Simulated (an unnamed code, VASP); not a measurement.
Two plane-wave programs on Pt

Contents of INCAR:

```
SYSTEM = Pt
PREC     = Accurate       ! precision mode
ENCUT    = 520            ! plane-wave cutoff, eV
EDIFF    = 1E-6           ! SCF threshold, eV
ISMEAR   = 0              ! smearing method
SIGMA    = 0.15           ! smearing width, eV
LREAL    = .FALSE.        ! projectors in reciprocal space
LASPH    = .TRUE.         ! aspherical terms in the spheres
NELM     = 100            ! most SCF steps
ALGO     = Fast           ! electronic algorithm
ISIF     = 2              ! what is computed and relaxed
LWAVE    = .FALSE.        ! write WAVECAR
LCHARG   = .FALSE.        ! write CHGCAR
GGA      = CA             ! functional
NBANDS   = 28             ! bands
```

File KPOINTS:

```
Automatic mesh
0
G
  18 18 6
  0 0 0
```

Contents of POSCAR:

```
Pt
1.0
    2.7082945870      0.0000000000      0.0000000000
   -1.3541472935      2.3454519133      0.0000000000
    0.0000000000      0.0000000000      9.3530207388
Pt
4
Direct
    0.6282661173      0.3333333333      0.3750000000
    0.6282661173      0.3333333333      0.8750000000
    0.3717338827      0.6666666667      0.1250000000
    0.3717338827      0.6666666667      0.6250000000
```

Input for the unnamed code:

```yaml
crystal:
  lattice:
    - [2.708294587, 0.0, 0.0]
    - [-1.3541472935, 2.3454519133, 0.0]
    - [0.0, 0.0, 9.3530207388]
  atoms:
    - { symbol: Pt, position: [0.6282661173, 0.3333333333, 0.375] }
    - { symbol: Pt, position: [0.6282661173, 0.3333333333, 0.875] }
    - { symbol: Pt, position: [0.3717338827, 0.6666666667, 0.125] }
    - { symbol: Pt, position: [0.3717338827, 0.6666666667, 0.625] }
basis:
  ecutwfc: 420
kpoints:
  mp_grid: { grid: [18, 18, 6] }
hamiltonian:
  xc: lda
  pseudopotentials: { kind: paw, paw: { folder: soft_1 } }
scf:
  occupations: { method: gaussian, width: 0.15 }
output:
  forces: true
  stress: true
  eigenvalues: true
```

Change from the starting cell: mode 1 frozen in at -0.104 Å and mode 2 at +0.000 Å (largest displacements).

Alike in both runs: task single point; functional LDA; k mesh 18 × 18 × 6; occupations gaussian, width 0.15 eV; no spin polarisation.

|  | VASP | unnamed code |
| --- | --- | --- |
| version | VASP 6.6.1 | unnamed code |
| potentials or method | VASP PAW LDA potentials, release 64 (Pt), cutoff 520 eV | scalar-relativistic, plane waves, PAW |
| valence electrons in the cell | 40 | 72 |

|  | VASP | unnamed code | unnamed code less VASP |
| --- | --- | --- | --- |
| gap on the k mesh at the Fermi level (eV) | none | none | - |
| pressure (GPa) | 1.3 | 0.5 | -0.79 |
| traceless stress, the component that is largest in VASP (GPa) | -0.92 | -1.07 | -0.147 |
| rms of the force components (eV/Å) | 0.083 | 0.083 | +0.0001 |

LDA's correlation is that of Perdew and Zunger in VASP and of Perdew and Wang (1992) in the unnamed code. Atom by atom the forces differ by 0.004 eV/Å (rms over components). A gap of «none» marks a metal or a gap that the smearing closes. VASP's potentials hold 40 valence electrons a cell and the unnamed code's 72, so a difference there can come from the potentials and not from the codes.

Spin-orbit coupling is off throughout.

Cost of the runs:

|  | unnamed code | VASP |
| --- | --- | --- |
| wall time | 19 s | not given |
| run on | 4 threads | 1 core |
| processor | Arm Neoverse V1 | Intel Xeon 6975P-C (Granite Rapids) |
| launch command | `dft run input.yaml --threads 4 --pin off --max-ram 8192MiB --backend cpu --events-out ev --progress --plain --runs-dir out` | `mpirun -np 1 vasp_std > vasp.out` |

Each time is that of a single run on a shared host, so it is rough. A time includes anything else that the run computed. The unnamed code was a development build. These times show the scale of the cost.
